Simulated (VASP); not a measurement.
# K (Im-3m) in VASP: notebook

The runs below take K through relaxation of cell and atoms, single point, with LDA.

Program: VASP 6.6.1. These are calculated values, not measurements. Logs are shortened: lines on timing, memory, paths and dates and some standing lists are left out, and cuts for length are marked.

### Step 1. The cell of the first run

The structure is cubic, space group Im-3m (No. 229). Conventional cell: a = 5.225 Å, b = 5.225 Å, c = 5.225 Å, α = 90.00°, β = 90.00°, γ = 90.00°.

### Step 2. Relaxation of cell and atoms, LDA

The input, INCAR:

```
PREC = Accurate ; ENCUT = 500
EDIFF = 1E-7 ; ISMEAR = 1
SIGMA = 0.05 ; LREAL = F
LASPH = T ; NELM = 120
ALGO = Normal ; ISIF = 3
LWAVE = F ; LCHARG = F
GGA = CA ; IBRION = 2
NSW = 80 ; EDIFFG = -0.03
GGA_COMPAT = F ; NELMIN = 4
```

The input, KPOINTS:

```
regular mesh
0
Gamma
  6 6 6
```

The input, POSCAR:

```
K
1.0
   -2.6125000000      2.6125000000      2.6125000000
    2.6125000000     -2.6125000000      2.6125000000
    2.6125000000      2.6125000000     -2.6125000000
K
1
Direct
    0.0000000000      0.0000000000      0.0000000000
```

Potentials or basis: VASP PAW LDA potentials, release 64 (K_sv).

Started as:

```sh
cat potpaw_LDA.64/K_sv/POTCAR > POTCAR
mpirun -np 1 vasp_std > vasp.out
```

OUTCAR:

```text
PREC = Accurate
   ENCUT = 500
   EDIFF = 1E-7
   ISMEAR = 1
   LREAL = F
   LASPH = T
   NELM = 120
   ISIF = 3
   GGA = CA
   IBRION = 2
   NSW = 80
   EDIFFG = -0.03
   NELMIN = 4

 ion  position               nearest neighbor table
   1  0.000  0.000  0.000-

  LATTYP: Found a body centered cubic cell.
 ALAT       =     5.2250000000

  Lattice vectors:

 A1 = (  -2.6125000000,   2.6125000000,   2.6125000000)
 A2 = (   2.6125000000,  -2.6125000000,   2.6125000000)
 A3 = (   2.6125000000,   2.6125000000,  -2.6125000000)

Analysis of symmetry for initial positions (statically):
=====================================================================
 Subroutine PRICEL returns:
 Original cell was already a primitive cell.

 Routine SETGRP: Setting up the symmetry group for a
 body centered cubic supercell.

 Subroutine GETGRP returns: Found 48 space group operations
 (whereof 48 operations were pure point group operations)
 out of a pool of 48 trial point group operations.

The static configuration has the point symmetry O_h .

Analysis of symmetry for dynamics (positions and initial velocities):
=====================================================================
 Subroutine PRICEL returns:
 Original cell was already a primitive cell.

 Routine SETGRP: Setting up the symmetry group for a
 body centered cubic supercell.

 Subroutine GETGRP returns: Found 48 space group operations
 (whereof 48 operations were pure point group operations)
 out of a pool of 48 trial point group operations.

The dynamic configuration has the point symmetry O_h .

 Subroutine INISYM returns: Found 48 space group operations
 (whereof 48 operations are pure point group operations),
 and found     1 'primitive' translations

----------------------------------------------------------------------------------------

                                     Primitive cell

  volume of cell :      71.3229

  direct lattice vectors                    reciprocal lattice vectors
    -2.612500000  2.612500000  2.612500000     0.000000000  0.191387560  0.191387560
     2.612500000 -2.612500000  2.612500000     0.191387560  0.000000000  0.191387560
     2.612500000  2.612500000 -2.612500000     0.191387560  0.191387560  0.000000000

  length of vectors
     4.524982735  4.524982735  4.524982735     0.270662883  0.270662883  0.270662883

  position of ions in fractional coordinates (direct lattice)
     0.000000000  0.000000000  0.000000000

  ion indices of the primitive-cell ions
   primitive index   ion index
                 1           1

----------------------------------------------------------------------------------------

 KPOINTS: regular mesh

Automatic generation of k-mesh.
 Grid dimensions read from file:
 generate k-points for:    6    6    6

 Generating k-lattice:

  Cartesian coordinates                     Fractional coordinates (reciprocal lattice)
     0.000000000  0.031897927  0.031897927     0.166666667  0.000000000  0.000000000
     0.031897927  0.000000000  0.031897927     0.000000000  0.166666667  0.000000000
     0.031897927  0.031897927  0.000000000     0.000000000  0.000000000  0.166666667

  Length of vectors
     0.045110480  0.045110480  0.045110480

  Shift w.r.t. Gamma in fractional coordinates (k-lattice)
     0.000000000  0.000000000  0.000000000

 Subroutine IBZKPT returns following result:
 ===========================================

 Found     16 irreducible k-points:

 Following reciprocal coordinates:
            Coordinates               Weight
  0.000000  0.000000  0.000000      1.000000
  0.166667  0.000000  0.000000     12.000000
  0.333333  0.000000  0.000000     12.000000
  0.500000  0.000000  0.000000      6.000000
  0.166667  0.166667  0.000000     24.000000
  0.333333  0.166667  0.000000     48.000000
[... 8 lines left out ...]
  0.500000  0.500000  0.333333     12.000000
  0.500000  0.500000  0.500000      1.000000
   k-points           NKPTS =     16   k-points in BZ     NKDIM =     16   number of bands    NBANDS=      8
   number of dos      NEDOS =    301   number of ions     NIONS =      1
   total plane-waves  NPLWV =  46656
   dimension x,y,z NGX =    36 NGY =   36 NGZ =   36
   dimension x,y,z NGXF=    72 NGYF=   72 NGZF=   72
   ions per type =               1
   NGX,Y,Z   is equivalent  to a cutoff of  13.23, 13.23, 13.23 a.u.
   NGXF,Y,Z  is equivalent  to a cutoff of  26.45, 26.45, 26.45 a.u.
 SYSTEM =  unknown system
   PREC   = accura    normal or accurate (medium, high low for compatibility)
   ISTART =      0    job   : 0-new  1-cont  2-samecut
   ICHARG =      2    charge: 1-file 2-atom 10-const
   ISPIN  =      1    spin polarized calculation?
   LNONCOLLINEAR =      F non collinear calculations
   LSORBIT =      F    spin-orbit coupling
   LASPH  =      T    aspherical Exc in radial PAW
   ENCUT  =  500.0 eV  36.75 Ry    6.06 a.u.   8.25  8.25  8.25*2*pi/ulx,y,z
   NELM   =    120;   NELMIN=  4; NELMDL= -5     # of ELM steps
   EDIFF  = 0.1E-06   stopping-criterion for ELM
   LREAL  =      F    real-space projection
   EDIFFG = -.3E-01   stopping-criterion for IOM
   NSW    =     80    number of steps for IOM
   IBRION =      2    ionic relax: 0-MD 1-quasi-New 2-CG
   NFREE  =      1    steps in history (QN), initial steepest desc. (CG)
   ISIF   =      3    stress and relaxation
   ISYM   =      2    0-nonsym 1-usesym 2-fastsym
   POTIM  = 0.5000    time-step for ionic-motion
   TEBEG  =    0.0;   TEEND  =   0.0 temperature during run
   PSTRESS=    0.0 pullay stress
   NELECT =       9.0000    total number of electrons
   NUPDOWN=      -1.0000    fix difference up-down
   EMIN   =  10.00;   EMAX   =-10.00  energy-range for DOS
   EFERMI =   0.00;   METHOD = LEGACY
   ISMEAR =     1;   SIGMA  =   0.05  broadening in eV -4-tet -1-fermi 0-gaus
   EFERMI_NEDOS =   21; number of points for ismear=-14 and -15
   IALGO  =     38    algorithm
   IMIX   =      4    mixing-type and parameters
     AMIX     =   0.40;   BMIX     =  1.00
     AMIX_MAG =   1.60;   BMIX_MAG =  1.00
  volume/ion in A,a.u.               =      71.32       481.31
  Fermi-wavevector in a.u.,A,eV,Ry     =   0.821131  1.551714  9.173822  0.674257
  Thomas-Fermi vector in A             =   1.932236
   LORBIT       =      0    0 simple, 1 ext, 2 COOP (PROOUT), +10 PAW based schemes
   GGA     = CA    functional components
   LHFCALC =     F    Hartree Fock is set to
   AEXX    =    0.0000 exact exchange contribution
   IVDW    =     0    specifies the selected vdW correction
   LEPSILON=     F    determine dielectric tensor
   LRPA    =     F    only Hartree local field effects (RPA)
 conjugate gradient relaxation of ions
 non-spin polarized calculation
 Methfessel and Paxton  Order N= 1 SIGMA  =   0.05
  energy-cutoff  :      500.00
  volume of cell :       71.32
 maximum number of plane-waves:      1865
 NGX is ok and might be reduce to    36

--------------------------------------- Ionic step        1  -------------------------------------------

 number of electron       9.0000000 magnetization

 Free energy of the ion-electron system (eV)
  ---------------------------------------------------
  ext. energy  EPLUGINS =         0.00000000
  ---------------------------------------------------
  free energy    TOTEN  =        -1.13118078 eV

  energy without entropy =       -1.12809776  energy(sigma->0) =       -1.13015310

------------------------ aborting loop because EDIFF is reached ----------------------------------------

  FORCE on cell =-STRESS in cart. coord.  units (eV):
  Direction    XX          YY          ZZ          XY          YZ          ZX
  --------------------------------------------------------------------------------------
  -------------------------------------------------------------------------------------
  Total       -0.1666583     -0.1666583     -0.1666583     -0.0000000     -0.0000000      0.0000000
  in kB       -3.7437666     -3.7437666     -3.7437666     -0.0000000     -0.0000000      0.0000000
  external PRESSURE =      -3.7437666 kB  Pullay stress =       0.0000000 kB

 VOLUME and BASIS-vectors are now :
 -----------------------------------------------------------------------------
  energy-cutoff  :      500.00
  volume of cell :       71.32
      direct lattice vectors                 reciprocal lattice vectors
    -2.612500000  2.612500000  2.612500000     0.000000000  0.191387560  0.191387560
     2.612500000 -2.612500000  2.612500000     0.191387560  0.000000000  0.191387560
     2.612500000  2.612500000 -2.612500000     0.191387560  0.191387560  0.000000000

 POSITION                                       TOTAL-FORCE (eV/Angst)
 -----------------------------------------------------------------------------------
      0.00000      0.00000      0.00000        -0.000000      0.000000     -0.000000
 -----------------------------------------------------------------------------------
    total drift:                               -0.000000      0.000000      0.000000

  FREE ENERGIE OF THE ION-ELECTRON SYSTEM (eV)
  ---------------------------------------------------
  free  energy   TOTEN  =        -1.1311807783 eV

  energy  without entropy=       -1.1280977560  energy(sigma->0) =       -1.13015310
[... 15 lines left out ...]
 VOLUME and BASIS-vectors are now :
 -----------------------------------------------------------------------------
  energy-cutoff  :      500.00
  volume of cell :       69.62
      direct lattice vectors                 reciprocal lattice vectors
    -2.591495393  2.591495393  2.591495393     0.000000000  0.192938796  0.192938796
     2.591495393 -2.591495393  2.591495393     0.192938796  0.000000000  0.192938796
     2.591495393  2.591495393 -2.591495393     0.192938796  0.192938796  0.000000000

 POSITION                                       TOTAL-FORCE (eV/Angst)
 -----------------------------------------------------------------------------------
      2.59150      2.59150      2.59150         0.000000      0.000000     -0.000000
 -----------------------------------------------------------------------------------
    total drift:                                0.000000      0.000000     -0.000000

  FREE ENERGIE OF THE ION-ELECTRON SYSTEM (eV)
  ---------------------------------------------------
  free  energy   TOTEN  =        -1.1347712128 eV

  energy  without entropy=       -1.1316881905  energy(sigma->0) =       -1.13374354

--------------------------------------- Ionic step        3  -------------------------------------------

 number of electron       9.0000001 magnetization

 Free energy of the ion-electron system (eV)
  ---------------------------------------------------
  ext. energy  EPLUGINS =         0.00000000
  ---------------------------------------------------
  free energy    TOTEN  =        -1.13984405 eV

  energy without entropy =       -1.13676103  energy(sigma->0) =       -1.13881637

 E-fermi :  -0.0024     XC(G=0):  -6.1946

 val. band max:       -0.2865398043   @ k =   0.1667   0.1667   0.1667
 cond. band min:       0.0013317090   @ k =   0.3333   0.1667   0.0000
 fundamental gap:      0.2878715133
 Fermi energy:        -0.0023721688

 k-point     1 :       0.0000    0.0000    0.0000
  band No.  band energies     occupation
      1     -31.7800      2.00000
      2     -15.4486      2.00000
      3     -15.4486      2.00000
      4     -15.4486      2.00000
      5      -2.3780      2.00000
      6       4.2370      0.00000
      7       4.2370      0.00000
      8       4.2370      0.00000

 k-point     2 :       0.1667    0.0000    0.0000
  band No.  band energies     occupation
      1     -31.7780      2.00000
      2     -15.4762      2.00000
      3     -15.4576      2.00000
      4     -15.4486      2.00000
      5      -1.9982      2.00000
      6       3.6489      0.00000
      7       3.8555      0.00000
      8       4.5572      0.00000

 k-point     3 :       0.3333    0.0000    0.0000
  band No.  band energies     occupation
      1     -31.7740      2.00000
      2     -15.5304      2.00000
      3     -15.4754      2.00000
      4     -15.4487      2.00000
      5      -0.9444      2.00000
      6       2.1742      0.00000
      7       3.2983      0.00000
      8       5.1057      0.00000
[... 154 lines left out ...]
 VOLUME and BASIS-vectors are now :
 -----------------------------------------------------------------------------
  energy-cutoff  :      500.00
  volume of cell :       65.05
      direct lattice vectors                 reciprocal lattice vectors
    -2.533543992  2.533543992  2.533543992     0.000000000  0.197352010  0.197352010
     2.533543992 -2.533543992  2.533543992     0.197352010  0.000000000  0.197352010
     2.533543992  2.533543992 -2.533543992     0.197352010  0.197352010  0.000000000

 POSITION                                       TOTAL-FORCE (eV/Angst)
 -----------------------------------------------------------------------------------
      0.00000      0.00000      0.00000        -0.000000      0.000000      0.000000
 -----------------------------------------------------------------------------------
    total drift:                               -0.000000      0.000000      0.000000

  FREE ENERGIE OF THE ION-ELECTRON SYSTEM (eV)
  ---------------------------------------------------
  free  energy   TOTEN  =        -1.1398440480 eV

  energy  without entropy=       -1.1367610258  energy(sigma->0) =       -1.13881637

 reached required accuracy - stopping structural energy minimisation
```

It took 25 s on 1 thread of Intel Xeon 8481C, shared host; peak memory 0.17 GiB.

What came out:

```
Free energy                           : -1.1398 eV
Relaxed volume                        : 65.05 Å³/atom
Relaxed cell                          : a = 4.388 Å, b = 4.388 Å, c = 4.388 Å, α = 109.47°, β = 109.47°, γ = 109.47°
Space group after relaxing (to 0.1 Å) : Im-3m (No. 229)
Energy gained by relaxing             : 8.7 meV/atom
Ionic steps                           : 3
Pressure after relaxing               : 0.0 GPa
Band gap on the k mesh                : zero (an odd number of electrons rules out a gap without spin polarisation)
```

The path:
| step | energy change (eV) | largest force (eV/Å) | pressure (GPa) | volume (Å³) |
| --- | --- | --- | --- | --- |
| 1 | 0.0000 | 0.0000 | -0.37 | 71.32 |
| 2 | -0.0036 | 0.0000 | -0.30 | 69.62 |
| 3 | -0.0087 | 0.0000 | -0.04 | 65.05 |

Final structure:
```
K
1.0
    -2.53354    2.53354    2.53354
     2.53354   -2.53354    2.53354
     2.53354    2.53354   -2.53354
K
1
Direct
  0.00000 0.00000 0.00000
```

LDA usually gives volumes a few per cent too small. Zero-point motion and thermal expansion aren't in these numbers.

### Step 3. Single point, LDA

This run uses another cell than the first one, of 64.75 Å³/atom.

The input, INCAR:

```
ALGO = Normal
EDIFF = 1E-6
ENCUT = 500
GGA = CA
GGA_COMPAT = False
ISIF = 2
ISMEAR = 1
LASPH = True
LCHARG = False
LREAL = False
LWAVE = False
NBANDS = 10
NELM = 120
PREC = Accurate
SIGMA = 0.05
```

The input, KPOINTS:

```
k-points
0
Gamma
  6 6 6
```

The input, POSCAR:

```
K
1.0
   -2.5296901544      2.5296901544      2.5296901544
    2.5296901544     -2.5296901544      2.5296901544
    2.5296901544      2.5296901544     -2.5296901544
K
1
Direct
    0.0000000000      0.0000000000      0.0000000000
```

Potentials or basis: VASP PAW LDA potentials, release 64 (K_sv).

Started as:

```sh
cat potpaw_LDA.64/K_sv/POTCAR > POTCAR
mpirun -np 1 vasp_std > vasp.out
```

It took 5.3 s on 1 thread of Intel Xeon 8481C, shared host; peak memory 0.15 GiB.

The run converged. Its results:

```yaml
Free_energy: -1.1393 eV
Pressure: 0.0 GPa
Band_gap_on_the_k_mesh: zero (an odd number of electrons rules out a gap without spin polarisation)
```

Levels at points of the mesh, in eV from the Fermi level:
| k point | band 1 | band 2 | band 3 | band 4 | band 5 | band 6 | band 7 | band 8 |
| --- | --- | --- | --- | --- | --- | --- | --- | --- |
| (0.00, 0.00, 0.00) | -31.78 | -15.44 | -15.44 | -15.44 | -2.38 | 4.24 | 4.24 | 4.24 |
| (0.50, 0.00, 0.00) | -31.77 | -15.55 | -15.48 | -15.44 | 0.36 | 0.78 | 3.08 | 4.97 |
| (0.50, 0.50, 0.50) | -31.76 | -15.52 | -15.52 | -15.52 | 1.57 | 1.57 | 3.78 | 3.78 |

The gap in the log of VASP goes by the Fermi energy; the results here count the filled bands.